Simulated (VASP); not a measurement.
A run of VASP 6.6.1 is set up as follows.

Contents of INCAR:

```
PREC = Accurate ; ENCUT = 520
EDIFF = 1E-7 ; ISMEAR = 0
SIGMA = 0.04 ; LREAL = False
LASPH = True ; NELM = 120
ALGO = Normal ; ISIF = 2
LWAVE = False ; LCHARG = False
LDIPOL = True ; IDIPOL = 3
DIPOL = 0.5 0.5 0.501 ; GGA = RE
IVDW = 12 ; IBRION = 2
NSW = 90 ; EDIFFG = -0.006
GGA_COMPAT = False ; NELMIN = 4
NELMDL = -8
```

File KPOINTS:

```
Automatic mesh
0
Gamma
  12 12 1
```

POSCAR

```
Hf2BPCO2
1.0
    3.2353827462      0.0000000000      0.0000000000
   -1.6176913731      2.8019236572      0.0000000000
    0.0000000000      0.0000000000     22.7800000000
B P O Hf C
1 1 2 2 1
Selective dynamics
Direct
    0.3333330000      0.6666670000      0.3292361721  F F T
    0.6666670000      0.3333330000      0.3292361721  T T T
    0.0000000000      0.0000000000      0.4697102722  F F T
    0.3333330000      0.6666670000      0.6707638279  T T T
    0.3333330000      0.6666670000      0.5149253731  T T T
    0.0000000000      0.0000000000      0.6255487270  T T T
    0.6666670000      0.3333330000      0.5702370500  T T T
```

Potentials or basis: VASP PAW PBE potentials, release 64 (B, P, O, Hf_pv, C).

Run with:

```bash
$ cat potpaw_PBE.64/B/POTCAR potpaw_PBE.64/P/POTCAR potpaw_PBE.64/O/POTCAR potpaw_PBE.64/Hf_pv/POTCAR potpaw_PBE.64/C/POTCAR > POTCAR
$ mpirun -np 1 vasp_std > vasp.out
```

Q: Predict the dispersion energy per atom.

A: -0.401 eV.

Q: What does it give for the energy gained by relaxing?

A: 62.4 meV/atom.

Q: Predict the band gap on the k mesh.

A: 0.86 eV (least direct gap 0.86 eV).

Final structure:
```xyz
7
Lattice="3.2354 0.0000 0.0000 -1.6177 2.8019 0.0000 0.0000 0.0000 22.7800" Properties=species:S:1:pos:R:3 pbc="T T T"
B     0.0000    1.8680    7.6425
P     1.6177    0.9340    7.6502
O     0.0000    0.0000   10.6135
O     0.0000    1.8680   15.2557
Hf    0.0000    1.8680   11.5524
Hf    3.2354    0.0000   14.3063
C     1.6177    0.9340   12.9294
```

Caveat: spin-orbit coupling is left out, which moves the levels of the heavy elements.

Timing: the revPBE+D3(BJ) relaxation behind this (7 atoms in its input) needed 93 min (wall time) on one MPI rank of Intel Xeon 8259CL. The host was shared with other jobs.
